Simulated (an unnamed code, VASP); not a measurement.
# Two plane-wave programs on KGe2

Contents of INCAR:

```
PREC = Accurate
ENCUT = 600
EDIFF = 1E-7
ISMEAR = 0
SIGMA = 0.1
LREAL = F
LASPH = T
NELM = 80
ALGO = Normal
ISIF = 3
LWAVE = F
LCHARG = F
GGA = PE
IVDW = 12
IBRION = 2
NSW = 90
EDIFFG = -0.04
```

The input KPOINTS:

```
Automatic mesh
0
Gamma
  4 4 4
```

The input POSCAR:

```
KGe2
1.0
    2.2578542800     -6.1802043700      0.0000000000
    2.2578542800      6.1802043700      0.0000000000
    0.0000000000      0.0000000000      4.5157085700
K Ge
1 2
Direct
    0.0000000000      0.0000000000      0.0000000000
    0.6189363700      0.3810636300      0.5000000000
    0.3810636300      0.6189363700      0.5000000000
```

Input for the unnamed code:

```yaml
crystal:
  lattice:
    - [2.25785428, -6.18020437, 0.0]
    - [2.25785428, 6.18020437, 0.0]
    - [0.0, 0.0, 4.51570857]
  atoms:
    - { symbol: K, position: [0.0, 0.0, 0.0] }
    - { symbol: Ge, position: [0.61893637, 0.38106363, 0.5] }
    - { symbol: Ge, position: [0.38106363, 0.61893637, 0.5] }
basis:
  ecutwfc: 420
kpoints:
  mp_grid: { grid: [4, 4, 4] }
hamiltonian:
  xc: pbe
  dispersion: d3bj
scf:
  occupations: { method: gaussian, width: 0.1 }
  lower_state_search: "off"
output:
  forces: true
  stress: true
  eigenvalues: true
relax:
  adjacent_minimum: "off"
  f_tol: 0.04
  max_steps: 70
  cell: { stress_tol: 0.4 }
```

Alike in both runs: task relaxation of cell and atoms; functional PBE; dispersion D3(BJ); k mesh 4 × 4 × 4; occupations gaussian, width 0.1 eV; no spin polarisation.

|  | VASP | unnamed code |
| --- | --- | --- |
| version | VASP 6.6.1 | unnamed code |
| potentials or method | VASP PAW PBE potentials, release 64 (K_sv, Ge_d), cutoff 600 eV | scalar-relativistic, plane waves, PAW |
| valence electrons in the cell | 37 | 37 |

|  | VASP | unnamed code | unnamed code less VASP |
| --- | --- | --- | --- |
| gap on the k mesh at the Fermi level, each at its own relaxed structure (eV) | none | none | - |
| relaxed volume (Å³/atom) | 27.62 | 28.36 | +0.732 |
| relaxed cell length with the largest relative difference (Å) | 3.709 | 4.491 | +0.7822 |

A gap of «none» marks a metal or a gap that the smearing closes. One of these differences is far larger than is usual between the two programs; its cause wasn't traced.

The k mesh is coarse, so the values compare programs but aren't converged. Noted on VASP's run: the volume moved by over 15 %.

Cost of the runs:

- unnamed code: 121 s of wall time on 1 thread of an Arm Neoverse N1, started by `dft run input.yaml --threads 1 --pin off --max-ram 2560MiB --backend cpu --events-out ev --progress --plain --runs-dir out`.

Each run was timed once on a host shared with other jobs, which can slow it. The unnamed code's time covers its whole relaxation, of 15 steps. The unnamed code was a development build.
